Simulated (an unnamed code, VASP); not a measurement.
Two plane-wave programs on TaF3

```
CELL_PARAMETERS angstrom
4.45803 0.00000 0.00000
-2.22902 3.86077 0.00000
0.00000 0.00000 4.39226
ATOMIC_POSITIONS crystal
Ta 0.00000 0.00000 0.00000
F 0.50000 0.00000 0.00000
F 0.00000 0.50000 0.00000
F 0.50000 0.50000 0.00000
```

Alike in both runs: task relaxation of cell and atoms; functional PBE; k mesh 6 × 6 × 4; occupations gaussian, width 0.1 eV; collinear spin.

|  | VASP | unnamed code |
| --- | --- | --- |
| version | VASP 6.6.1 | unnamed code |
| potentials or method | VASP PAW PBE potentials, release 64 (Ta_pv, F), cutoff 600 eV | scalar-relativistic, plane waves, PAW |
| valence electrons in the cell | 32 | 34 |

```tsv
	VASP	unnamed code	unnamed code less VASP
gap on the k mesh at the Fermi level, each at its own relaxed structure (eV)	none	none	-
net moment per atom (μB)	0.00	0.00	0.000
relaxed volume (Å³/atom)	12.32	12.33	+0.017
relaxed cell length with the largest relative difference (Å)	3.046	3.049	+0.0036
```

A gap of «none» marks a metal or a gap that the smearing closes. VASP's potentials hold 32 valence electrons a cell and the unnamed code's 34, so a difference there can come from the potentials and not from the codes. The unnamed code's warnings: seeded moment not kept.

Neither program's run includes spin-orbit coupling. Noted on VASP's run: the volume moved by over 15 %.

Cost of the runs:

|  | VASP | unnamed code |
| --- | --- | --- |
| wall time | not given | 59 s |
| run on | 1 core | 1 thread |
| processor | Intel Xeon 6975P-C (Granite Rapids) | Arm Neoverse V2 |
| launch command | `mpirun -np 1 vasp_std > vasp.out` | `dft run input.yaml --threads 1 --pin off --max-ram 2048MiB --backend cpu --events-out ev --progress --plain --runs-dir out` |

Each time is that of a single run on a shared host, so it is rough. The unnamed code's time covers its whole relaxation, of 12 steps. The unnamed code was a development build. These times show the scale of the cost.
